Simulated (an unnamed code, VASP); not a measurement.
## Two plane-wave programs on Al32H

Contents of INCAR:

```
SYSTEM = Al32H
  ALGO = Normal
  DIPOL = 0.5 0.5 0.370
  EDIFF = 1E-6
  ENCUT = 520
  GGA = PE
  IDIPOL = 3
  ISIF = 2
  ISMEAR = 0
  IVDW = 12
  LASPH = .TRUE.
  LCHARG = .FALSE.
  LDIPOL = .TRUE.
  LREAL = Auto
  LWAVE = .FALSE.
  NBANDS = 70
  NELM = 60
  PREC = Accurate
  SIGMA = 0.1
```

KPOINTS

```
k-points
0
G
  6 6 1
  0 0 0
```

POSCAR

```
Al32H
1.0
    5.6288445222      0.0000000000      0.0000000000
   -2.8144222611      4.8747223502      0.0000000000
    0.0000000000      0.0000000000     33.5549453352
Al H
32 1
Direct
    0.1666666667      0.3333333333      0.1192074658
    0.1666666667      0.8333333333      0.1192074658
    0.6666666667      0.3333333333      0.1192074658
    0.6666666667      0.8333333333      0.1192074658
    0.0000000000      0.0000000000      0.1880575786
    0.0000000000      0.5000000000      0.1880575786
    0.5000000000      0.0000000000      0.1880575786
    0.5000000000      0.5000000000      0.1880575786
    0.3333333333      0.1666666667      0.2569076914
    0.3333333333      0.6666666667      0.2569076914
    0.8333333333      0.1666666667      0.2569076914
    0.8333333333      0.6666666667      0.2569076914
    0.0000000000      0.0000000000      0.3257578042
    0.0000000000      0.5000000000      0.3257578042
    0.5000000000      0.0000000000      0.3257578042
    0.5000000000      0.5000000000      0.3257578042
    0.1666666667      0.3333333333      0.3941383343
    0.1666666667      0.8333333333      0.3941383343
    0.6666666667      0.3333333333      0.3941383343
    0.6666666667      0.8333333333      0.3941383343
    0.0000000000      0.0000000000      0.4632563468
    0.0000000000      0.5000000000      0.4632563468
    0.5000000000      0.0000000000      0.4632563468
    0.5000000000      0.5000000000      0.4632563468
    0.3333333333      0.1666666667      0.5326957441
    0.3333333333      0.6666666667      0.5326957441
    0.8333333333      0.1666666667      0.5326957441
    0.8333333333      0.6666666667      0.5326957441
    0.0000000000      0.0000000000      0.6036351761
    0.0000000000      0.5000000000      0.6036351761
    0.5000000000      0.0000000000      0.6036351761
    0.5000000000      0.5000000000      0.6036351761
    0.0000000000      0.0000000000      0.6781398422
```

Input for the unnamed code:

```yaml
crystal:
  lattice:
    - [5.6288445222, 0.0, 0.0]
    - [-2.8144222611, 4.8747223502, 0.0]
    - [0.0, 0.0, 33.5549453352]
  atoms:
    - { symbol: Al, position: [0.1666666667, 0.3333333333, 0.1192074658] }
    - { symbol: Al, position: [0.1666666667, 0.8333333333, 0.1192074658] }
    - { symbol: Al, position: [0.6666666667, 0.3333333333, 0.1192074658] }
    - { symbol: Al, position: [0.6666666667, 0.8333333333, 0.1192074658] }
    - { symbol: Al, position: [0.0, 0.0, 0.1880575786] }
    - { symbol: Al, position: [0.0, 0.5, 0.1880575786] }
    - { symbol: Al, position: [0.5, 0.0, 0.1880575786] }
    - { symbol: Al, position: [0.5, 0.5, 0.1880575786] }
    - { symbol: Al, position: [0.3333333333, 0.1666666667, 0.2569076914] }
    - { symbol: Al, position: [0.3333333333, 0.6666666667, 0.2569076914] }
    - { symbol: Al, position: [0.8333333333, 0.1666666667, 0.2569076914] }
    - { symbol: Al, position: [0.8333333333, 0.6666666667, 0.2569076914] }
    - { symbol: Al, position: [0.0, 0.0, 0.3257578042] }
    - { symbol: Al, position: [0.0, 0.5, 0.3257578042] }
    - { symbol: Al, position: [0.5, 0.0, 0.3257578042] }
    - { symbol: Al, position: [0.5, 0.5, 0.3257578042] }
    - { symbol: Al, position: [0.1666666667, 0.3333333333, 0.3941383343] }
    - { symbol: Al, position: [0.1666666667, 0.8333333333, 0.3941383343] }
    - { symbol: Al, position: [0.6666666667, 0.3333333333, 0.3941383343] }
    - { symbol: Al, position: [0.6666666667, 0.8333333333, 0.3941383343] }
    - { symbol: Al, position: [0.0, 0.0, 0.4632563468] }
    - { symbol: Al, position: [0.0, 0.5, 0.4632563468] }
    - { symbol: Al, position: [0.5, 0.0, 0.4632563468] }
    - { symbol: Al, position: [0.5, 0.5, 0.4632563468] }
    - { symbol: Al, position: [0.3333333333, 0.1666666667, 0.5326957441] }
    - { symbol: Al, position: [0.3333333333, 0.6666666667, 0.5326957441] }
    - { symbol: Al, position: [0.8333333333, 0.1666666667, 0.5326957441] }
    - { symbol: Al, position: [0.8333333333, 0.6666666667, 0.5326957441] }
    - { symbol: Al, position: [0.0, 0.0, 0.6036351761] }
    - { symbol: Al, position: [0.0, 0.5, 0.6036351761] }
    - { symbol: Al, position: [0.5, 0.0, 0.6036351761] }
    - { symbol: Al, position: [0.5, 0.5, 0.6036351761] }
    - { symbol: H, position: [0.0, 0.0, 0.6781398422] }
basis:
  ecutwfc: 420
kpoints:
  mp_grid: { grid: [6, 6, 1] }
hamiltonian:
  xc: pbe
  pseudopotentials: { kind: paw, paw: { folder: soft_1 } }
  dispersion: d3bj
scf:
  occupations: { method: gaussian, width: 0.1 }
output:
  forces: true
  eigenvalues: true
efield:
  axis: 3
  dipole_correction: true
  ramp_width: 0.04
```

Alike in both runs: task single point; functional PBE; dispersion D3(BJ); k mesh 6 × 6 × 1; occupations gaussian, width 0.1 eV; no spin polarisation.

|  | VASP | unnamed code |
| --- | --- | --- |
| version | VASP 6.6.1 | unnamed code |
| potentials or method | VASP PAW PBE potentials, release 64 (Al, H) | scalar-relativistic, plane waves, PAW |
| plane-wave cutoff (eV) | 520 | 420 |
| valence electrons in the cell | 97 | 97 |

VASP gave:

| Quantity | Value |
| --- | --- |
| gap on the k mesh at the Fermi level (eV) | none |
| rms of the force components (eV/Å) | 0.230 |

Question: Which values does the unnamed code return?

Answer: gap on the k mesh at the Fermi level (eV): none; rms of the force components (eV/Å): 0.229.

Atom by atom the forces differ by 0.001 eV/Å (rms over components). A gap of «none» marks a metal or a gap that the smearing closes.

Run times:

|  | unnamed code | VASP |
| --- | --- | --- |
| wall time | 36 s | not given |
| run on | 2 threads | 1 core |
| processor | Arm Neoverse V1 | Intel Xeon 8259CL |
| launch command | `dft run input.yaml --threads 2 --pin off --max-ram 6144MiB --backend cpu --events-out ev --progress --plain --runs-dir out` | `mpirun -np 1 vasp_std > vasp.out` |

Each time is that of a single run on a shared host, so it is rough. A run may also have computed things that aren't shown. The unnamed code was a development build. These times show the scale of the cost.
